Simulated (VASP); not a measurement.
TaC, 8 atoms in the cell. The cell holds a slab with vacuum, 8 atoms: a = 3.139 Å, b = 3.139 Å, c = 25.586 Å, α = 90.00°, β = 90.00°, γ = 90.00°. 

```yaml
Program: VASP 6.6.1
Task: single point
Functional: PBEsol
Potentials_or_basis: VASP PAW PBE potentials, release 64 (Ta_pv, C)
Cutoff: 520 eV
k_mesh: 12 × 12 × 1
Occupations: methfessel-paxton, width 0.1 eV
Spin: no spin polarisation
Dipole_correction: yes
Further_INCAR_settings: ALGO = Normal; EDIFF = 1e-06; NBANDS = 40; NELMDL = -8
```

Potentials or basis: VASP PAW PBE potentials, release 64 (Ta_pv, C).

Command:

```sh
$ cat potpaw_PBE.64/Ta_pv/POTCAR potpaw_PBE.64/C/POTCAR > POTCAR
$ mpirun -np 1 vasp_std > vasp.out
```

Hardware: 1 thread of Intel Xeon 8259CL (shared host).

Estimate the wall time of this run.

Run time: 16 min on 1 thread of Intel Xeon 8259CL, on a shared host, peak memory 0.47 GiB. Counts: scf iterations 34, k points 28.
